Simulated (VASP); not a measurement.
TaN (rocksalt type), 2 atoms in the cell. It takes space group Fm-3m (No. 225, cubic). Conventional cell: a = 4.376 Å, b = 4.376 Å, c = 4.376 Å, α = 90.00°, β = 90.00°, γ = 90.00°. Within 2.9 Å of Ta (site symmetry m-3m) lie 6 N at 2.19 Å. Within 2.9 Å of N (site symmetry m-3m) lie 6 Ta at 2.19 Å. 

```yaml
Program: VASP 6.6.1
Task: single point
Functional: PBEsol
Potentials_or_basis: VASP PAW PBE potentials, release 64 (Ta_pv, N)
Cutoff: 600 eV
k_mesh: 15 × 15 × 15
Occupations: fermi-dirac, width 0.08 eV
Spin: no spin polarisation
Dipole_correction: no
Further_INCAR_settings: ALGO = Normal; EDIFF = 1e-06; NBANDS = 15
```

Potentials or basis: VASP PAW PBE potentials, release 64 (Ta_pv, N).

Command:

```bash
$ cat potpaw_PBE.64/Ta_pv/POTCAR potpaw_PBE.64/N/POTCAR > POTCAR
$ mpirun -np 1 vasp_std > vasp.out
```

Hardware: 1 thread of Intel(R) Xeon(R) Processor (Emerald Rapids), with other jobs on the host.

Problem. Estimate the wall time of this run.

Solution. It took 58 s on 1 thread of Intel(R) Xeon(R) Processor (Emerald Rapids), with other jobs on the host, peak memory 0.2 GiB. Counts: scf iterations 13, k points 120.
